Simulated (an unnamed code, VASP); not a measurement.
# GaN: VASP beside the unnamed code

File INCAR:

```
PREC = Accurate ; ENCUT = 520
EDIFF = 1E-6 ; ISMEAR = 0
SIGMA = 0.05 ; LREAL = False
LASPH = True ; NELM = 60
ALGO = Normal ; ISIF = 2
LWAVE = False ; LCHARG = False
NBANDS = 46
```

File KPOINTS:

```
Automatic mesh
0
Gamma
  10 10 3
```

The input POSCAR:

```
GaN
1.0
   -3.1799996605      0.0000000000      0.0000000000
   -1.5899998302     -2.7539604900      0.0000000000
   -0.7951589151     -0.4590852137     10.3320000000
Ga N
4 4
Direct
    0.1822614583      0.1822614583      0.9062500000
    0.2656114583      0.2656114583      0.4062500000
    0.6406197917      0.6406197917      0.1562500000
    0.5572697917      0.5572697917      0.6562500000
    0.3177052083      0.3177052083      0.0937500000
    0.2343552083      0.2343552083      0.5937500000
    0.6093635417      0.6093635417      0.3437500000
    0.5260135417      0.5260135417      0.8437500000
```

Input for the unnamed code:

```yaml
crystal:
  lattice:
    - [-3.1799996605, 0.0, 0.0]
    - [-1.5899998302, -2.75396049, 0.0]
    - [-0.7951589151, -0.4590852137, 10.332]
  atoms:
    - { symbol: Ga, position: [0.1822614583, 0.1822614583, 0.90625] }
    - { symbol: Ga, position: [0.2656114583, 0.2656114583, 0.40625] }
    - { symbol: Ga, position: [0.6406197917, 0.6406197917, 0.15625] }
    - { symbol: Ga, position: [0.5572697917, 0.5572697917, 0.65625] }
    - { symbol: "N", position: [0.3177052083, 0.3177052083, 0.09375] }
    - { symbol: "N", position: [0.2343552083, 0.2343552083, 0.59375] }
    - { symbol: "N", position: [0.6093635417, 0.6093635417, 0.34375] }
    - { symbol: "N", position: [0.5260135417, 0.5260135417, 0.84375] }
basis:
  ecutwfc: 420
kpoints:
  mp_grid: { grid: [10, 10, 3] }
hamiltonian:
  xc: lda
scf:
  occupations: { method: gaussian, width: 0.05 }
output:
  forces: true
  stress: true
  eigenvalues: true
```

Alike in both runs: task single point; functional LDA; k mesh 10 × 10 × 3; occupations gaussian, width 0.05 eV; no spin polarisation.

```csv
,VASP,unnamed code
version,VASP 6.6.1,unnamed code
potentials or method,"VASP PAW LDA potentials, release 64 (Ga_d, N), cutoff 520 eV","scalar-relativistic, plane waves, PAW"
valence electrons in the cell,72,72
```

|  | VASP | unnamed code | unnamed code less VASP |
| --- | --- | --- | --- |
| gap on the k mesh at the Fermi level (eV) | 1.40 | 1.38 | -0.014 |
| least direct gap on the mesh (eV) | 1.40 | 1.38 | -0.014 |
| pressure (GPa) | -4.3 | -5.4 | -1.02 |
| traceless stress, the component that is largest in VASP (GPa) | 6.23 | 6.24 | +0.012 |
| rms of the force components (eV/Å) | 0.435 | 0.436 | +0.0010 |

LDA's correlation is that of Perdew and Zunger in VASP and of Perdew and Wang (1992) in the unnamed code. Atom by atom the forces differ by 0.008 eV/Å (rms over components).

How long it took:

- unnamed code: 16 s of wall time on 2 threads of an Arm Neoverse V1, started by `dft run input.yaml --threads 2 --pin off --max-ram 5120MiB --backend cpu --events-out ev --progress --plain --runs-dir out`.

Each time is that of a single run on a host shared with other jobs, which can slow it. A run may also have computed things that aren't shown. The unnamed code was a development build.
